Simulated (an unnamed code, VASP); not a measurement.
# ScAl3: VASP beside the unnamed code

INCAR

```
ALGO = Fast
EDIFF = 1E-7
EDIFFG = -0.04
ENCUT = 600
GGA = PE
IBRION = 2
ISIF = 3
ISMEAR = 0
LASPH = True
LCHARG = False
LREAL = False
LWAVE = False
NELM = 60
NSW = 90
PREC = Accurate
SIGMA = 0.1
```

File KPOINTS:

```
k-points
0
Gamma
  6 6 6
```

The input POSCAR:

```
ScAl3
1.0
   -2.0404710000      2.9154590600      3.1264595400
    2.0404710000     -2.9154590600      3.1264595400
    2.0404710000      2.9154590600     -3.1264595400
Sc Al
1 3
Direct
    0.5000000000      0.0000000000      0.5000000000
    0.6976541600      0.6976541600      0.0000000000
    0.3023458400      0.3023458400      0.0000000000
    0.0000000000      0.0000000000      0.0000000000
```

Input for the unnamed code:

```yaml
crystal:
  lattice:
    - [-2.040471, 2.91545906, 3.12645954]
    - [2.040471, -2.91545906, 3.12645954]
    - [2.040471, 2.91545906, -3.12645954]
  atoms:
    - { symbol: Sc, position: [0.5, 0.0, 0.5] }
    - { symbol: Al, position: [0.69765416, 0.69765416, 0.0] }
    - { symbol: Al, position: [0.30234584, 0.30234584, 0.0] }
    - { symbol: Al, position: [0.0, 0.0, 0.0] }
basis:
  ecutwfc: 420
kpoints:
  mp_grid: { grid: [6, 6, 6] }
hamiltonian:
  xc: pbe
scf:
  occupations: { method: gaussian, width: 0.1 }
  lower_state_search: "off"
output:
  forces: true
  stress: true
  eigenvalues: true
relax:
  adjacent_minimum: "off"
  f_tol: 0.04
  max_steps: 70
  cell: { stress_tol: 0.4 }
```

Alike in both runs: task relaxation of cell and atoms; functional PBE; k mesh 6 × 6 × 6; occupations gaussian, width 0.1 eV; no spin polarisation.

|  | VASP | unnamed code |
| --- | --- | --- |
| version | VASP 6.6.1 | unnamed code |
| potentials or method | VASP PAW PBE potentials, release 64 (Sc_sv, Al), cutoff 600 eV | scalar-relativistic, plane waves, PAW |
| valence electrons in the cell | 20 | 20 |

|  | VASP | unnamed code | unnamed code less VASP |
| --- | --- | --- | --- |
| gap on the k mesh at the Fermi level, each at its own relaxed structure (eV) | none | none | - |
| relaxed volume (Å³/atom) | 26.71 | 26.66 | -0.047 |
| relaxed length of the cell vector where the two differ most in proportion (Å) | 5.364 | 5.360 | -0.0042 |

A gap of «none» marks a metal or a gap that the smearing closes.

Noted on VASP's run: the volume moved by over 15 %.

Time and hardware:

- unnamed code: 148 s of wall time on 1 thread of an Intel Xeon at 2.5 GHz (Skylake/Cascade Lake), started by `dft run input.yaml --threads 1 --pin off --max-ram 2560MiB --backend cpu --events-out ev --progress --plain --runs-dir out`.

Each time is that of a single run on a host shared with other jobs, which can slow it. The unnamed code's time covers its whole relaxation, of 10 steps. The unnamed code was a development build. These times show the scale of the cost.
